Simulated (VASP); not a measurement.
# Ge (Fd-3m) in VASP: a series of runs

The runs below take Ge through single point, with PBE, r2SCAN.

Everything below comes from runs of VASP 6.6.1. Logs are shortened: lines on timing, memory, paths and dates and some standing lists are left out, and cuts for length are marked.

## 1. The cell of the first run

It takes space group Fd-3m (No. 227, cubic). Conventional cell: a = 5.657 Å, b = 5.657 Å, c = 5.657 Å, α = 90.00°, β = 90.00°, γ = 90.00°. Ge (site symmetry -43m) has 4 Ge at 2.45 Å within 3.2 Å.

## 2. Single point, PBE, non-collinear spin, zero start, spin-orbit coupling

Contents of INCAR:

```
SYSTEM = Ge
  PREC = Accurate
  ENCUT = 500
  EDIFF = 1E-6
  ISMEAR = 0
  SIGMA = 0.03
  LREAL = .FALSE.
  LASPH = .TRUE.
  NELM = 200
  ALGO = Normal
  ISIF = 2
  LWAVE = .FALSE.
  LCHARG = .FALSE.
  LNONCOLLINEAR = .TRUE.
  MAGMOM = 0 0 0 0 0 0
  LORBIT = 11
  LSORBIT = .TRUE.
  GGA_COMPAT = .FALSE.
  LORBMOM = .TRUE.
  GGA = PE
  NBANDS = 40
```

Contents of KPOINTS:

```
Automatic mesh
0
G
  9 9 9
  0 0 0
```

Contents of POSCAR:

```
Ge
1.0
    0.0000000000      2.8287500000      2.8287500000
    2.8287500000      0.0000000000      2.8287500000
    2.8287500000      2.8287500000      0.0000000000
Ge
2
Direct
    0.0000000000      0.0000000000      0.0000000000
    0.2500000000      0.2500000000      0.2500000000
```

Potentials or basis: VASP PAW PBE potentials, release 64 (Ge_d).

Launch:

```
$ cat potpaw_PBE.64/Ge_d/POTCAR > POTCAR
$ mpirun -np 1 vasp_ncl > vasp.out
```

OUTCAR:

```text
SYSTEM = Ge
   PREC = Accurate
   ENCUT = 500
   EDIFF = 1E-6
   ISMEAR = 0
   LREAL = .FALSE.
   LASPH = .TRUE.
   NELM = 200
   ISIF = 2
   LNONCOLLINEAR = .TRUE.
   LORBIT = 11
   LSORBIT = .TRUE.
   GGA = PE

 ion  position               nearest neighbor table
   1  0.000  0.000  0.000-   2 2.45   2 2.45   2 2.45   2 2.45
   2  0.250  0.250  0.250-   1 2.45   1 2.45   1 2.45   1 2.45

  LATTYP: Found a face centered cubic cell.
 ALAT       =     5.6575000000

  Lattice vectors:

 A1 = (   0.0000000000,   2.8287500000,   2.8287500000)
 A2 = (   2.8287500000,   0.0000000000,   2.8287500000)
 A3 = (   2.8287500000,   2.8287500000,   0.0000000000)

Analysis of symmetry for initial positions (statically):
=====================================================================
 Subroutine PRICEL returns:
 Original cell was already a primitive cell.

 Routine SETGRP: Setting up the symmetry group for a
 face centered cubic supercell.

 Subroutine GETGRP returns: Found 48 space group operations
 (whereof 24 operations were pure point group operations)
 out of a pool of 48 trial point group operations.

The static configuration has the point symmetry T_d .
 The point group associated with its full space group is O_h .

Analysis of symmetry for dynamics (positions and initial velocities):
=====================================================================
 Subroutine PRICEL returns:
 Original cell was already a primitive cell.

 Routine SETGRP: Setting up the symmetry group for a
 face centered cubic supercell.

 Subroutine GETGRP returns: Found 48 space group operations
 (whereof 24 operations were pure point group operations)
 out of a pool of 48 trial point group operations.

The dynamic configuration has the point symmetry T_d .
 The point group associated with its full space group is O_h .

Analysis of structural, dynamic, and magnetic symmetry:
=====================================================================
 Subroutine PRICEL returns:
 Original cell was already a primitive cell.

 Routine SETGRP: Setting up the symmetry group for a
 face centered cubic supercell.

 Subroutine GETGRP returns: Found 48 space group operations
 (whereof 24 operations were pure point group operations)
 out of a pool of 48 trial point group operations.

The overall configuration has the point symmetry T_d .
 The point group associated with its full space group is O_h .

 Subroutine INISYM returns: Found 48 space group operations
 (whereof 24 operations are pure point group operations),
 and found     1 'primitive' translations

----------------------------------------------------------------------------------------

                                     Primitive cell

  volume of cell :      45.2703

  direct lattice vectors                    reciprocal lattice vectors
     0.000000000  2.828750000  2.828750000    -0.176756518  0.176756518  0.176756518
     2.828750000  0.000000000  2.828750000     0.176756518 -0.176756518  0.176756518
     2.828750000  2.828750000  0.000000000     0.176756518  0.176756518 -0.176756518

  length of vectors
     4.000456615  4.000456615  4.000456615     0.306151270  0.306151270  0.306151270

  position of ions in fractional coordinates (direct lattice)
     0.000000000  0.000000000  0.000000000
     0.250000000  0.250000000  0.250000000

  ion indices of the primitive-cell ions
   primitive index   ion index
                 1           1
                 2           2

----------------------------------------------------------------------------------------

 KPOINTS: Automatic mesh

Automatic generation of k-mesh.
 Grid dimensions read from file:
 generate k-points for:    9    9    9

 Generating k-lattice:

  Cartesian coordinates                     Fractional coordinates (reciprocal lattice)
    -0.019639613  0.019639613  0.019639613     0.111111111  0.000000000  0.000000000
[... 94 lines left out ...]
 NGX is ok and might be reduce to    30

 number of electron      28.0000000 magnetization       0.0000000      0.0000000      0.0000000

 number of electron      28.0000022 magnetization      -0.0000000      0.0000000     -0.0000000

 number of electron      28.0000022 magnetization      -0.0000000      0.0000000      0.0000000

 Free energy of the ion-electron system (eV)
  ---------------------------------------------------
  ext. energy  EPLUGINS =         0.00000000
  ---------------------------------------------------
  free energy    TOTEN  =        -9.02176158 eV

  energy without entropy =       -9.02171469  energy(sigma->0) =       -9.02173814

 E-fermi :   5.0914     XC(G=0):  -9.9243

 val. band max:        5.0913547580   @ k =   0.0000   0.0000   0.0000
 cond. band min:       5.2051595259   @ k =   0.4444   0.0000   0.0000
 fundamental gap:      0.1138047679
 Fermi energy:         5.0914211910

 k-point     1 :       0.0000    0.0000    0.0000
  band No.  band energies     occupation
      1     -20.0878      1.00000
      2     -20.0878      1.00000
      3     -20.0878      1.00000
      4     -20.0878      1.00000
      5     -20.0249      1.00000
      6     -20.0249      1.00000
[... 1021 lines left out ...]
     39      17.3441      0.00000
     40      17.3441      0.00000

 [... further k-points ...]
[... 5 lines left out ...]
  --------------------------------------------------------------------------------------
  -------------------------------------------------------------------------------------
  Total        1.0075745      1.0075745      1.0075745      0.0000000      0.0000000      0.0000000
  in kB       35.6594014     35.6594014     35.6594014      0.0000000      0.0000000      0.0000000
  external PRESSURE =      35.6594014 kB  Pullay stress =       0.0000000 kB

 VOLUME and BASIS-vectors are now :
 -----------------------------------------------------------------------------
  energy-cutoff  :      500.00
  volume of cell :       45.27
      direct lattice vectors                 reciprocal lattice vectors
     0.000000000  2.828750000  2.828750000    -0.176756518  0.176756518  0.176756518
     2.828750000  0.000000000  2.828750000     0.176756518 -0.176756518  0.176756518
     2.828750000  2.828750000  0.000000000     0.176756518  0.176756518 -0.176756518

 POSITION                                       TOTAL-FORCE (eV/Angst)
 -----------------------------------------------------------------------------------
      0.00000      0.00000      0.00000        -0.000000     -0.000000      0.000000
      1.41437      1.41437      1.41437         0.000000      0.000000     -0.000000
 -----------------------------------------------------------------------------------
    total drift:                                0.000000      0.000000      0.000000

  FREE ENERGIE OF THE ION-ELECTRON SYSTEM (eV)
  ---------------------------------------------------
  free  energy   TOTEN  =        -9.0217615825 eV

  energy  without entropy=       -9.0217146938  energy(sigma->0) =       -9.02173814

 orbital moment (x)

 # of ion     p       d       tot
 ----------------------------------------
  1        -0.000   0.000  -0.000
  2        -0.000  -0.000  -0.000
 ----------------------------------------
           -0.000   0.000  -0.000

 orbital moment (y)

 # of ion     p       d       tot
 ----------------------------------------
  1         0.000   0.000   0.000
  2         0.000   0.000   0.000
 ----------------------------------------
            0.000   0.000   0.000

 orbital moment (z)

 # of ion     p       d       tot
 ----------------------------------------
  1         0.000  -0.000  -0.000
  2         0.000   0.000   0.000
 ----------------------------------------
            0.000  -0.000  -0.000

 Spin-Orbit-Coupling matrix elements

 Ion:    1  E_soc:     -0.0183243
 l=   1
     0.0000000    -0.0021037    -0.0021037
    -0.0021037     0.0000000    -0.0021037
    -0.0021037    -0.0021037     0.0000000
 l=   2
     0.0000000    -0.0001900     0.0000000    -0.0001900    -0.0007604
    -0.0001900     0.0000000    -0.0005703    -0.0001900    -0.0001901
     0.0000000    -0.0005703     0.0000000    -0.0005703     0.0000000
    -0.0001900    -0.0001900    -0.0005703     0.0000000    -0.0001901
    -0.0007604    -0.0001901     0.0000000    -0.0001901     0.0000000
 l=   3
     0.0000000     0.0000000     0.0000000     0.0000000     0.0000000     0.0000000     0.0000000
     0.0000000     0.0000000     0.0000000     0.0000000     0.0000000     0.0000000     0.0000000
     0.0000000     0.0000000     0.0000000     0.0000000     0.0000000     0.0000000     0.0000000
     0.0000000     0.0000000     0.0000000     0.0000000     0.0000000     0.0000000     0.0000000
     0.0000000     0.0000000     0.0000000     0.0000000     0.0000000     0.0000000     0.0000000
     0.0000000     0.0000000     0.0000000     0.0000000     0.0000000     0.0000000     0.0000000
     0.0000000     0.0000000     0.0000000     0.0000000     0.0000000     0.0000000     0.0000000

 Ion:    2  E_soc:     -0.0183243
 l=   1
     0.0000000    -0.0021037    -0.0021037
    -0.0021037     0.0000000    -0.0021037
    -0.0021037    -0.0021037     0.0000000
 l=   2
     0.0000000    -0.0001900     0.0000000    -0.0001900    -0.0007604
    -0.0001900     0.0000000    -0.0005703    -0.0001900    -0.0001901
     0.0000000    -0.0005703     0.0000000    -0.0005703     0.0000000
    -0.0001900    -0.0001900    -0.0005703     0.0000000    -0.0001901
    -0.0007604    -0.0001901     0.0000000    -0.0001901     0.0000000
 l=   3
     0.0000000     0.0000000     0.0000000     0.0000000     0.0000000     0.0000000     0.0000000
     0.0000000     0.0000000     0.0000000     0.0000000     0.0000000     0.0000000     0.0000000
     0.0000000     0.0000000     0.0000000     0.0000000     0.0000000     0.0000000     0.0000000
     0.0000000     0.0000000     0.0000000     0.0000000     0.0000000     0.0000000     0.0000000
     0.0000000     0.0000000     0.0000000     0.0000000     0.0000000     0.0000000     0.0000000
     0.0000000     0.0000000     0.0000000     0.0000000     0.0000000     0.0000000     0.0000000
     0.0000000     0.0000000     0.0000000     0.0000000     0.0000000     0.0000000     0.0000000

 total charge

# of ion       s       p       d       tot
------------------------------------------
    1        1.129   1.266  10.024  12.419
    2        1.129   1.266  10.024  12.419
--------------------------------------------------
tot          2.259   2.531  20.048  24.838

 magnetization (x)

# of ion       s       p       d       tot
------------------------------------------
    1       -0.000   0.000  -0.000  -0.000
    2        0.000   0.000  -0.000   0.000
--------------------------------------------------
tot         -0.000   0.000  -0.000   0.000

 magnetization (y)

# of ion       s       p       d       tot
------------------------------------------
    1       -0.000   0.000  -0.000  -0.000
    2       -0.000  -0.000  -0.000  -0.000
--------------------------------------------------
tot         -0.000  -0.000  -0.000  -0.000

 magnetization (z)

# of ion       s       p       d       tot
------------------------------------------
    1       -0.000   0.000  -0.000  -0.000
    2        0.000   0.000  -0.000   0.000
--------------------------------------------------
tot         -0.000   0.000  -0.000   0.000
```

It took 3.3 min on 1 thread of Oxide Virtual Turin-like, shared host; peak memory 0.28 GiB.

What came out:

```yaml
Free_energy: -9.0218 eV
Pressure: 3.6 GPa
Net_moment: 0.00 μB per cell
Valence_electrons_inside_the_program's_atomic_spheres: Ge 12.42
```

Moments on the atoms (μB; x, y, z):
```
Ge  0.00 0.00 0.00
Ge  0.00 0.00 0.00
```

Caveat: the cell stands under pressure.

## 3. Single point, r2SCAN, non-collinear spin, zero start, spin-orbit coupling

POSCAR is that of step 2.

Contents of INCAR.step1:

```
PREC     = Accurate       # precision mode
ENCUT    = 550            # plane-wave cutoff, eV
ISMEAR   = 0              # smearing method
SIGMA    = 0.03           # smearing width, eV
LREAL    = False          # projectors in reciprocal space
LASPH    = True           # aspherical terms in the spheres
NELM     = 200            # most SCF steps
MAGMOM   = 0 0 0 0 0 0    # initial moments
LSORBIT  = True           # spin-orbit coupling
GGA_COMPAT= False        
NBANDS   = 40             # bands
GGA      = PE             # functional
ALGO     = Normal         # electronic algorithm
EDIFF    = 1E-5           # SCF threshold, eV
LWAVE    = True           # write WAVECAR
LCHARG   = False          # write CHGCAR
```

Contents of INCAR.step2:

```
PREC     = Accurate       # precision mode
ENCUT    = 550            # plane-wave cutoff, eV
EDIFF    = 1E-6           # SCF threshold, eV
ISMEAR   = 0              # smearing method
SIGMA    = 0.03           # smearing width, eV
LREAL    = False          # projectors in reciprocal space
LASPH    = True           # aspherical terms in the spheres
NELM     = 200            # most SCF steps
ALGO     = Normal         # electronic algorithm
ISIF     = 2              # what is computed and relaxed
LWAVE    = False          # write WAVECAR
LCHARG   = False          # write CHGCAR
MAGMOM   = 0 0 0 0 0 0    # initial moments
LORBIT   = 11             # projections on sites
LSORBIT  = True           # spin-orbit coupling
GGA_COMPAT= False        
LORBMOM  = True         
METAGGA  = R2SCAN         # meta-GGA
LMIXTAU  = True         
NBANDS   = 40             # bands
ISTART   = 1
```

Contents of KPOINTS:

```
Automatic mesh
0
Gamma
  9 9 9
```

Potentials or basis: VASP PAW PBE potentials, release 64 (Ge_d).

Launch:

```
$ cat potpaw_PBE.64/Ge_d/POTCAR > POTCAR
$ cp INCAR.step1 INCAR
$ mpirun -np 1 vasp_ncl > vasp.out
$ cp INCAR.step2 INCAR
$ mpirun -np 1 vasp_ncl > vasp.out
```

It took 22 min on 1 thread of Oxide Virtual Turin-like, shared host; peak memory 0.38 GiB.

Results (log left out):

```
Free energy                                           : -27.7572 eV
Pressure                                              : 0.8 GPa
Net moment                                            : 0.00 μB per cell
Valence electrons inside the program's atomic spheres : Ge 12.42
```

Moments on the atoms (μB; x, y, z):
```
Ge  0.00 0.00 0.00
Ge  0.00 0.00 0.00
```

Caveat: the PAW data sets were made with another functional, which shifts forces and pressure a little.
